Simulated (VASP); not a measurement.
GeSe2, 3 atoms in the cell. The cell holds a slab with vacuum, 3 atoms: a = 3.316 Å, b = 3.316 Å, c = 32.000 Å, α = 90.00°, β = 90.00°, γ = 120.00°. 

```yaml
Program: VASP 6.6.1
Task: single point
Functional: PBE
Dispersion: D3(BJ)
Potentials_or_basis: VASP PAW PBE potentials, release 64 (Ge_d, Se)
Cutoff: 410 eV
k_mesh: 15 × 15 × 1
Occupations: gaussian, width 0.1 eV
Spin: no spin polarisation
Dipole_correction: yes
Further_INCAR_settings: ALGO = Normal; EDIFF = 1e-06; NBANDS = 20; NELMDL = -8
```

Potentials or basis: VASP PAW PBE potentials, release 64 (Ge_d, Se).

Run with:

```sh
$ cat potpaw_PBE.64/Ge_d/POTCAR potpaw_PBE.64/Se/POTCAR > POTCAR
$ mpirun -np 1 vasp_std > vasp.out
```

Hardware: 1 thread of Intel Xeon 8481C, with other jobs on the host.

Problem. Estimate the wall time of this run.

Solution. Wall time 2.5 min on 1 thread of Intel Xeon 8481C, on a shared host, peak memory 0.39 GiB. Counts: scf iterations 23, k points 27.
